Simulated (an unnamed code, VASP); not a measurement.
# Te in VASP and in the unnamed code

INCAR

```
SYSTEM = Te
ALGO = Normal ; DIPOL = 0.5 0.5 0.500
EDIFF = 1E-6 ; ENCUT = 400
GGA = PE ; GGA_COMPAT = .FALSE.
IDIPOL = 3 ; ISIF = 2
ISMEAR = 0 ; IVDW = 12
LASPH = .TRUE. ; LCHARG = .FALSE.
LDIPOL = .TRUE. ; LREAL = .FALSE.
LWAVE = .FALSE. ; NBANDS = 13
NELM = 120 ; NELMDL = -8
PREC = Accurate ; SIGMA = 0.1
```

Contents of KPOINTS:

```
k-points
0
G
  9 9 1
  0 0 0
```

File POSCAR:

```
Te
1.0
    4.0533413749      0.0000000000      0.0000000000
   -2.0266706875      3.5102966009      0.0000000000
    0.0000000000      0.0000000000     17.3717666433
Te
2
Direct
    0.3333333333      0.6666666667      0.4317350189
    0.6666666667      0.3333333333      0.5682649811
```

Input for the unnamed code:

```yaml
crystal:
  lattice:
    - [4.0533413749, 0.0, 0.0]
    - [-2.0266706875, 3.5102966009, 0.0]
    - [0.0, 0.0, 17.3717666433]
  atoms:
    - { symbol: Te, position: [0.3333333333, 0.6666666667, 0.4317350189] }
    - { symbol: Te, position: [0.6666666667, 0.3333333333, 0.5682649811] }
basis:
  ecutwfc: 420
kpoints:
  mp_grid: { grid: [9, 9, 1] }
hamiltonian:
  xc: pbe
  dispersion: d3bj
scf:
  occupations: { method: gaussian, width: 0.1 }
output:
  forces: true
  stress: true
  eigenvalues: true
efield:
  axis: 3
  dipole_correction: true
  ramp_width: 0.04
```

Alike in both runs: task single point; functional PBE; dispersion D3(BJ); k mesh 9 × 9 × 1; occupations gaussian, width 0.1 eV; no spin polarisation.

```csv
,VASP,unnamed code
version,VASP 6.6.1,unnamed code
potentials or method,"VASP PAW PBE potentials, release 64 (Te)","scalar-relativistic, plane waves, PAW"
plane-wave cutoff (eV),400,420
valence electrons in the cell,12,32
```

VASP gave:

| Property | Result |
| --- | --- |
| gap on the k mesh at the Fermi level (eV) | none |
| rms of the force components (eV/Å) | 0.911 |

Question: Which values does the unnamed code return?

Answer: gap on the k mesh at the Fermi level (eV): none; rms of the force components (eV/Å): 0.908.

Atom by atom the forces differ by 0.002 eV/Å (rms over components). A gap of «none» marks a metal or a gap that the smearing closes. VASP's potentials hold 12 valence electrons a cell and the unnamed code's 32, so a difference there can come from the potentials and not from the codes.

Neither program's run includes spin-orbit coupling.

Time and hardware:

- unnamed code: 3.2 s of wall time on 2 threads of an Intel Xeon Platinum 8259CL (Skylake/Cascade Lake), started by `dft run input.yaml --threads 2 --pin off --max-ram 5632MiB --backend cpu --events-out ev --progress --plain --runs-dir out`.

Each time is that of a single run on a host shared with other jobs, which can slow it. A time includes anything else that the run computed. The unnamed code was a development build.
